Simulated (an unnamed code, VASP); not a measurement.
## One calculation of AlGaAs2, two programs

```
Al As Ga
1.0
     3.97495    0.00000    0.00000
     0.00000    3.97495    0.00000
     0.00000    0.00000    5.60510
Al As Ga
1 2 1
Cartesian
  0.0000 0.0000 0.0000
  0.0000 1.9875 1.3972
  1.9875 0.0000 4.2079
  1.9875 1.9875 2.8026
```

Alike in both runs: task single point; functional r2SCAN; k mesh 6 × 6 × 4; no spin polarisation.

```csv
,VASP,unnamed code
version,VASP 6.6.1,unnamed code
potentials or method,"VASP PAW PBE potentials, release 64 (Al, As, Ga_d)","plane waves, PAW"
plane-wave cutoff (eV),520,500
occupations,"gaussian, width 0.01 eV",fixed
valence electrons in the cell,26,46
```

```csv
,VASP,unnamed code,unnamed code less VASP
gap on the k mesh at the Fermi level (eV),1.56,1.57,+0.013
pressure (GPa),2.4,2.4,-0.02
rms of the force components (eV/Å),0.003,0.005,+0.0016
```

VASP's potentials were made for PBE, not for r2SCAN. VASP's potentials hold 26 valence electrons a cell and the unnamed code's 46, so a difference there can come from the potentials and not from the codes.

How long it took:

- unnamed code: 17 s of wall time on 2 threads of an Arm Neoverse N1, started by `dft run input.yaml --threads 2 --pin off --max-ram 2764MiB --backend cpu --events-out ev --progress --plain --runs-dir out`.

Each time is that of a single run on a shared host, so it is rough. A time includes anything else that the run computed. The unnamed code was a development build.
